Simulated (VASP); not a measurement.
# GaGe (Pm-3m) in VASP: a series of runs

GaGe is run at these levels: r2SCAN; tasks: single point, relaxation of cell and atoms.

Everything below comes from runs of VASP 6.6.1. Logs are shortened: lines on timing, memory, paths and dates and some standing lists are left out, and cuts for length are marked.

### 1 The cell of the first run

It takes space group Pm-3m (No. 221, cubic). Conventional cell: a = 3.329 Å, b = 3.329 Å, c = 3.329 Å, α = 90.00°, β = 90.00°, γ = 90.00°. Within 3.8 Å of Ga (site symmetry m-3m) lie 8 Ge at 2.88 Å and 6 Ga at 3.33 Å. Within 3.8 Å of Ge (site symmetry m-3m) lie 8 Ga at 2.88 Å and 6 Ge at 3.33 Å.

### 2 Single point, r2SCAN

POSCAR

```
GaGe
1.0
    3.3287384843      0.0000000000      0.0000000000
    0.0000000000      3.3287384843      0.0000000000
    0.0000000000      0.0000000000      3.3287384843
Ga Ge
1 1
Direct
    0.0000000000      0.0000000000      0.0000000000
    0.5000000000      0.5000000000      0.5000000000
```

INCAR.step1

```
PREC     = Accurate       # precision mode
ENCUT    = 520            # plane-wave cutoff, eV
ISMEAR   = 0              # smearing method
SIGMA    = 0.1            # smearing width, eV
LREAL    = False          # projectors in reciprocal space
LASPH    = True           # aspherical terms in the spheres
NELM     = 80             # most SCF steps
NBANDS   = 20             # bands
GGA      = PE             # functional
ALGO     = Normal         # electronic algorithm
EDIFF    = 1E-4           # SCF threshold, eV
LWAVE    = True           # write WAVECAR
LCHARG   = False          # write CHGCAR
```

INCAR.step2

```
PREC     = Accurate       # precision mode
ENCUT    = 520            # plane-wave cutoff, eV
EDIFF    = 1E-6           # SCF threshold, eV
ISMEAR   = 0              # smearing method
SIGMA    = 0.1            # smearing width, eV
LREAL    = False          # projectors in reciprocal space
LASPH    = True           # aspherical terms in the spheres
NELM     = 80             # most SCF steps
ALGO     = Normal         # electronic algorithm
ISIF     = 2              # what is computed and relaxed
LWAVE    = False          # write WAVECAR
LCHARG   = False          # write CHGCAR
METAGGA  = R2SCAN         # meta-GGA
LMIXTAU  = True         
NBANDS   = 20             # bands
ISTART   = 1
```

KPOINTS

```
Automatic mesh
0
Gamma
  6 6 6
```

Potentials or basis: VASP PAW PBE potentials, release 64 (Ga_d, Ge_d).

Run with:

```sh
$ cat potpaw_PBE.64/Ga_d/POTCAR potpaw_PBE.64/Ge_d/POTCAR > POTCAR
$ cp INCAR.step1 INCAR
$ mpirun -np 1 vasp_std > vasp.out
$ cp INCAR.step2 INCAR
$ mpirun -np 1 vasp_std > vasp.out
```

OUTCAR:

```text
PREC = Accurate
   ENCUT = 520
   EDIFF = 1E-6
   ISMEAR = 0
   LREAL = False
   LASPH = True
   NELM = 80
   ISIF = 2
   METAGGA = R2SCAN
   ISTART = 1

 ion  position               nearest neighbor table
   1  0.000  0.000  0.000-   2 2.88   2 2.88   2 2.88   2 2.88   2 2.88   2 2.88   2 2.88   2 2.88

   2  0.500  0.500  0.500-   1 2.88   1 2.88   1 2.88   1 2.88   1 2.88   1 2.88   1 2.88   1 2.88

  LATTYP: Found a simple cubic cell.
 ALAT       =     3.3287384843

  Lattice vectors:

 A1 = (   3.3287384843,   0.0000000000,   0.0000000000)
 A2 = (   0.0000000000,   3.3287384843,   0.0000000000)
 A3 = (   0.0000000000,   0.0000000000,   3.3287384843)

Analysis of symmetry for initial positions (statically):
=====================================================================
 Subroutine PRICEL returns:
 Original cell was already a primitive cell.

 Routine SETGRP: Setting up the symmetry group for a
 simple cubic supercell.

 Subroutine GETGRP returns: Found 48 space group operations
 (whereof 48 operations were pure point group operations)
 out of a pool of 48 trial point group operations.

The static configuration has the point symmetry O_h .

Analysis of symmetry for dynamics (positions and initial velocities):
=====================================================================
 Subroutine PRICEL returns:
 Original cell was already a primitive cell.

 Routine SETGRP: Setting up the symmetry group for a
 simple cubic supercell.

 Subroutine GETGRP returns: Found 48 space group operations
 (whereof 48 operations were pure point group operations)
 out of a pool of 48 trial point group operations.

The dynamic configuration has the point symmetry O_h .

 Subroutine INISYM returns: Found 48 space group operations
 (whereof 48 operations are pure point group operations),
 and found     1 'primitive' translations

----------------------------------------------------------------------------------------

                                     Primitive cell

  volume of cell :      36.8841

  direct lattice vectors                    reciprocal lattice vectors
     3.328738484  0.000000000  0.000000000     0.300414107  0.000000000  0.000000000
     0.000000000  3.328738484  0.000000000     0.000000000  0.300414107  0.000000000
     0.000000000  0.000000000  3.328738484     0.000000000  0.000000000  0.300414107

  length of vectors
     3.328738484  3.328738484  3.328738484     0.300414107  0.300414107  0.300414107

  position of ions in fractional coordinates (direct lattice)
     0.000000000  0.000000000  0.000000000
     0.500000000  0.500000000  0.500000000

  ion indices of the primitive-cell ions
   primitive index   ion index
                 1           1
                 2           2

----------------------------------------------------------------------------------------

 KPOINTS: Automatic mesh

Automatic generation of k-mesh.
 Grid dimensions read from file:
 generate k-points for:    6    6    6

 Generating k-lattice:

  Cartesian coordinates                     Fractional coordinates (reciprocal lattice)
     0.050069018  0.000000000  0.000000000     0.166666667  0.000000000  0.000000000
     0.000000000  0.050069018  0.000000000     0.000000000  0.166666667  0.000000000
     0.000000000  0.000000000  0.050069018     0.000000000  0.000000000  0.166666667

  Length of vectors
     0.050069018  0.050069018  0.050069018

  Shift w.r.t. Gamma in fractional coordinates (k-lattice)
     0.000000000  0.000000000  0.000000000

 Subroutine IBZKPT returns following result:
 ===========================================

 Found     20 irreducible k-points:

 Following reciprocal coordinates:
            Coordinates               Weight
  0.000000  0.000000  0.000000      1.000000
  0.166667  0.000000  0.000000      6.000000
  0.333333  0.000000  0.000000      6.000000
  0.500000  0.000000  0.000000      3.000000
  0.166667  0.166667  0.000000     12.000000
  0.333333  0.166667  0.000000     24.000000
[... 12 lines left out ...]
  0.500000  0.500000  0.333333      6.000000
  0.500000  0.500000  0.500000      1.000000
   k-points           NKPTS =     20   k-points in BZ     NKDIM =     20   number of bands    NBANDS=     20
   number of dos      NEDOS =    301   number of ions     NIONS =      2
   total plane-waves  NPLWV =  21952
   dimension x,y,z NGX =    28 NGY =   28 NGZ =   28
   dimension x,y,z NGXF=    56 NGYF=   56 NGZF=   56
   ions per type =               1   1
   NGX,Y,Z   is equivalent  to a cutoff of  13.98, 13.98, 13.98 a.u.
   NGXF,Y,Z  is equivalent  to a cutoff of  27.97, 27.97, 27.97 a.u.
 SYSTEM =  unknown system
   PREC   = accura    normal or accurate (medium, high low for compatibility)
   ISTART =      1    job   : 0-new  1-cont  2-samecut
   ICHARG =      0    charge: 1-file 2-atom 10-const
   ISPIN  =      1    spin polarized calculation?
   LNONCOLLINEAR =      F non collinear calculations
   LSORBIT =      F    spin-orbit coupling
   LASPH  =      T    aspherical Exc in radial PAW
   ENCUT  =  520.0 eV  38.22 Ry    6.18 a.u.   6.19  6.19  6.19*2*pi/ulx,y,z
   NELM   =     80;   NELMIN=  2; NELMDL=  0     # of ELM steps
   EDIFF  = 0.1E-05   stopping-criterion for ELM
   LREAL  =      F    real-space projection
   EDIFFG = 0.1E-04   stopping-criterion for IOM
   NSW    =      0    number of steps for IOM
   IBRION =     -1    ionic relax: 0-MD 1-quasi-New 2-CG
   NFREE  =      0    steps in history (QN), initial steepest desc. (CG)
   ISIF   =      2    stress and relaxation
   ISYM   =      2    0-nonsym 1-usesym 2-fastsym
   POTIM  = 0.5000    time-step for ionic-motion
   TEBEG  =    0.0;   TEEND  =   0.0 temperature during run
   PSTRESS=    0.0 pullay stress
   NELECT =      27.0000    total number of electrons
   NUPDOWN=      -1.0000    fix difference up-down
   EMIN   =  10.00;   EMAX   =-10.00  energy-range for DOS
   EFERMI =   0.00;   METHOD = LEGACY
   ISMEAR =     0;   SIGMA  =   0.10  broadening in eV -4-tet -1-fermi 0-gaus
   EFERMI_NEDOS =   21; number of points for ismear=-14 and -15
   IALGO  =     38    algorithm
   IMIX   =      4    mixing-type and parameters
     AMIX     =   0.40;   BMIX     =  1.00
     AMIX_MAG =   1.60;   BMIX_MAG =  1.00
  volume/ion in A,a.u.               =      18.44       124.45
  Fermi-wavevector in a.u.,A,eV,Ry     =   1.475423  2.788144 29.618136  2.176872
  Thomas-Fermi vector in A             =   2.590074
   LORBIT       =      0    0 simple, 1 ext, 2 COOP (PROOUT), +10 PAW based schemes
   METAGGA = R2SCAN    functional components
   LHFCALC =     F    Hartree Fock is set to
   AEXX    =    0.0000 exact exchange contribution
   IVDW    =     0    specifies the selected vdW correction
   LEPSILON=     F    determine dielectric tensor
   LRPA    =     F    only Hartree local field effects (RPA)
 non-spin polarized calculation
 Gauss-broadening in eV      SIGMA  =   0.10
  energy-cutoff  :      520.00
  volume of cell :       36.88
 maximum number of plane-waves:      1021
 NGX is ok and might be reduce to    28

 number of electron      26.9999993 magnetization

 Free energy of the ion-electron system (eV)
  ---------------------------------------------------
  ext. energy  EPLUGINS =         0.00000000
  ---------------------------------------------------
  free energy    TOTEN  =       -24.54629790 eV

  energy without entropy =      -24.53950205  energy(sigma->0) =      -24.54289998

 E-fermi :   6.4409     XC(G=0): -12.4644

 val. band max:        6.4298169091   @ k =   0.3333   0.3333   0.0000
 cond. band min:       6.4773887472   @ k =   0.5000   0.1667   0.0000
 fundamental gap:      0.0475718381
 Fermi energy:         6.4408541468

 k-point     1 :       0.0000    0.0000    0.0000
  band No.  band energies     occupation
      1     -19.0933      2.00000
      2     -19.0933      2.00000
      3     -19.0612      2.00000
      4     -19.0612      2.00000
      5     -19.0612      2.00000
      6      -9.2478      2.00000
[... 12 lines left out ...]
     19      18.1369      0.00000
     20      18.1369      0.00000

 k-point     2 :       0.1667    0.0000    0.0000
  band No.  band energies     occupation
      1     -19.0927      2.00000
      2     -19.0841      2.00000
      3     -19.0641      2.00000
      4     -19.0641      2.00000
      5     -19.0608      2.00000
      6      -9.2457      2.00000
[... 12 lines left out ...]
     19      16.3941      0.00000
     20      16.4673      0.00000

 k-point     3 :       0.3333    0.0000    0.0000
  band No.  band energies     occupation
      1     -19.0914      2.00000
      2     -19.0700      2.00000
      3     -19.0700      2.00000
      4     -19.0659      2.00000
      5     -19.0599      2.00000
      6      -9.2415      2.00000
[... 12 lines left out ...]
     19      13.4852      0.00000
     20      17.6305      0.00000

 k-point     4 :       0.5000    0.0000    0.0000
  band No.  band energies     occupation
      1     -19.0908      2.00000
      2     -19.0730      2.00000
      3     -19.0730      2.00000
      4     -19.0595      2.00000
      5     -19.0567      2.00000
      6      -9.2394      2.00000
[... 12 lines left out ...]
     19      14.4903      0.00000
     20      15.4677      0.00000

 k-point     5 :       0.1667    0.1667    0.0000
  band No.  band energies     occupation
      1     -19.0879      2.00000
      2     -19.0791      2.00000
      3     -19.0675      2.00000
      4     -19.0639      2.00000
      5     -19.0636      2.00000
      6      -9.2340      2.00000
[... 12 lines left out ...]
     19      15.7815      0.00000
     20      17.2565      0.00000
[... 261 lines left out ...]
      6      -9.2377      2.00000
[... 12 lines left out ...]
     19      21.8355      0.00000
     20      23.4030      0.00000

 k-point    18 :       0.5000    0.3333    0.3333
  band No.  band energies     occupation
      1     -19.0847      2.00000
      2     -19.0836      2.00000
      3     -19.0798      2.00000
      4     -19.0491      2.00000
      5     -19.0399      2.00000
      6      -9.2501      2.00000
[... 12 lines left out ...]
     19      23.5898      0.00000
     20      24.4056      0.00000

 k-point    19 :       0.5000    0.5000    0.3333
  band No.  band energies     occupation
      1     -19.0881      2.00000
      2     -19.0834      2.00000
      3     -19.0834      2.00000
      4     -19.0443      2.00000
      5     -19.0349      2.00000
      6      -9.2634      2.00000
[... 12 lines left out ...]
     19      25.2978      0.00000
     20      26.4552      0.00000

 k-point    20 :       0.5000    0.5000    0.5000
  band No.  band energies     occupation
      1     -19.0871      2.00000
      2     -19.0871      2.00000
      3     -19.0871      2.00000
      4     -19.0347      2.00000
      5     -19.0347      2.00000
      6      -9.2525      2.00000
[... 12 lines left out ...]
     19      29.9219      0.00000
     20      29.9219      0.00000

------------------------ aborting loop because EDIFF is reached ----------------------------------------

  FORCE on cell =-STRESS in cart. coord.  units (eV):
  Direction    XX          YY          ZZ          XY          YZ          ZX
  --------------------------------------------------------------------------------------
  -------------------------------------------------------------------------------------
  Total       -0.1057837     -0.1057837     -0.1057837     -0.0000000     -0.0000000      0.0000000
  in kB       -4.5950500     -4.5950500     -4.5950500     -0.0000000     -0.0000000      0.0000000
  external PRESSURE =      -4.5950500 kB  Pullay stress =       0.0000000 kB

 VOLUME and BASIS-vectors are now :
 -----------------------------------------------------------------------------
  energy-cutoff  :      520.00
  volume of cell :       36.88
      direct lattice vectors                 reciprocal lattice vectors
     3.328738484  0.000000000  0.000000000     0.300414107  0.000000000  0.000000000
     0.000000000  3.328738484  0.000000000     0.000000000  0.300414107  0.000000000
     0.000000000  0.000000000  3.328738484     0.000000000  0.000000000  0.300414107

 POSITION                                       TOTAL-FORCE (eV/Angst)
 -----------------------------------------------------------------------------------
      0.00000      0.00000      0.00000         0.000000      0.000000      0.000000
      1.66437      1.66437      1.66437         0.000000      0.000000      0.000000
 -----------------------------------------------------------------------------------
    total drift:                                0.000000      0.000000      0.000000

  FREE ENERGIE OF THE ION-ELECTRON SYSTEM (eV)
  ---------------------------------------------------
  free  energy   TOTEN  =       -24.5462979046 eV

  energy  without entropy=      -24.5395020503  energy(sigma->0) =      -24.54289998
```

Wall time 26 s (1 thread of Intel Xeon 6975P-C (Granite Rapids), shared host); peak memory 0.17 GiB.

What came out:

```
Free energy            : -24.5463 eV
Pressure               : -0.5 GPa
Band gap on the k mesh : zero (an odd number of electrons rules out a gap without spin polarisation)
```

Caveat: the PAW data sets were made with another functional, which shifts forces and pressure a little; an odd number of electrons without spin polarisation forces a metal; a magnetic or distorted state may lie lower.

(Continued in part 2 of 2.)

The gap in the log of VASP goes by the Fermi energy; the results here count the filled bands.